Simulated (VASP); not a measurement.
Input of a VASP 6.6.1 run:

Contents of INCAR:

```
PREC = Accurate
ENCUT = 600
EDIFF = 1E-6
ISMEAR = 0
SIGMA = 0.05
LREAL = False
LASPH = True
NELM = 120
ALGO = Normal
ISIF = 2
LWAVE = False
LCHARG = False
GGA = PS
NBANDS = 14
GGA_COMPAT = False
```

File KPOINTS:

```
regular mesh
0
Gamma
  12 12 12
```

Contents of POSCAR:

```
NaF
1.0
    0.0000000000      2.3259079943      2.3259079943
    2.3259079943      0.0000000000      2.3259079943
    2.3259079943      2.3259079943      0.0000000000
Na F
1 1
Direct
    0.0000000000      0.0000000000      0.0000000000
    0.5000000000      0.5000000000      0.5000000000
```

Potentials or basis: VASP PAW PBE potentials, release 64 (Na_pv, F).

Command:

```bash
$ cat potpaw_PBE.64/Na_pv/POTCAR potpaw_PBE.64/F/POTCAR > POTCAR
$ mpirun -np 1 vasp_std > vasp.out
```

What does it give for the band gap on the k mesh?

6.10 eV.

What does it give for the pressure?

-0.9 GPa.

Caveat: the PAW data sets were made with another functional, which shifts forces and pressure a little. A k mesh can miss the band edges.

Time and hardware: the PBEsol single point behind this (2 atoms in its input) took 28 s (wall time) on one MPI rank of Intel Xeon 8481C. The host was shared with other jobs.
